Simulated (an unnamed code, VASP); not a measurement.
NiO: VASP beside the unnamed code

Contents of INCAR:

```
ALGO = Normal ; EDIFF = 1E-6
EDIFFG = -0.02 ; ENCUT = 520
GGA = PE ; IBRION = 2
ISIF = 2 ; ISMEAR = -1
ISPIN = 2 ; KPAR = 4
LASPH = True ; LCHARG = False
LMAXMIX = 4 ; LORBIT = 11
LREAL = False ; LWAVE = False
MAGMOM = 2 0 ; NELM = 150
NSW = 80 ; PREC = Accurate
SIGMA = 0.05
```

Contents of KPOINTS:

```
k-points
0
Gamma
  19 19 19
```

The input POSCAR:

```
NiO
1.0
    0.0000000000      2.0522622853      2.0522622853
    2.0522622853      0.0000000000      2.0522622853
    2.0522622853      2.0522622853      0.0000000000
Ni O
1 1
Direct
    0.0000000000      0.0000000000      0.0000000000
    0.5000000000      0.5000000000      0.5000000000
```

Input for the unnamed code:

```yaml
crystal:
  lattice:
    - [0.0, 2.0522622853, 2.0522622853]
    - [2.0522622853, 0.0, 2.0522622853]
    - [2.0522622853, 2.0522622853, 0.0]
  atoms:
    - { symbol: Ni, position: [0.0, 0.0, 0.0], spin: 2.0 }
    - { symbol: O, position: [0.5, 0.5, 0.5] }
magnetization:
  spin_polarized: true
kpoints:
  mp_grid: { grid: [19, 19, 19] }
scf:
  occupations: { method: fermi_dirac, width: 0.05 }
hamiltonian:
  xc: pbe
  pseudopotentials: { kind: paw }
output:
  forces: true
  stress: true
  populations: true
  efg:
    quadrupole_moments_barn: { Ni: 0.162, O: -0.02558 }
    contact_densities: true
relax:
  f_tol: 0.02
  max_steps: 60
```

Change from the starting cell: volume scaled by 0.94, ions relaxed.

Alike in both runs: task relaxation of the atoms; functional PBE; k mesh 19 × 19 × 19; occupations fermi-dirac, width 0.05 eV; collinear spin.

|  | VASP | unnamed code |
| --- | --- | --- |
| version | VASP 6.6.1 | unnamed code |
| potentials or method | VASP PAW PBE potentials, release 64 (Ni, O) | plane-wave PAW, scalar-relativistic |
| plane-wave cutoff (eV) | 520 | 420 |
| valence electrons in the cell | 16 | 24 |

```tsv
	VASP	unnamed code	unnamed code less VASP
net moment per atom (μB)	0.76	0.79	+0.022
size of the moment on the site where the two differ most (μB)	0.22	0.24	+0.021
```

Site moments also hang on the region over which each program counts them. VASP's potentials hold 16 valence electrons a cell and the unnamed code's 24, so a difference there can come from the potentials and not from the codes. The unnamed code's warnings: stress scf threshold loose.

Noted on VASP's run: the relaxation stopped at its first step, so nothing moved.

Run times:

- unnamed code: 19 s of wall time on 1 thread of an Intel Xeon Platinum 8259CL (Skylake/Cascade Lake), started by `dft run input.yaml --threads 1 --pin off --max-ram 3072MiB --backend cpu --events-out ev --progress --plain --runs-dir out`.

Each run was timed once on a shared host, so it is rough. The unnamed code's time covers its whole relaxation. The unnamed code was a development build. These times show the scale of the cost.
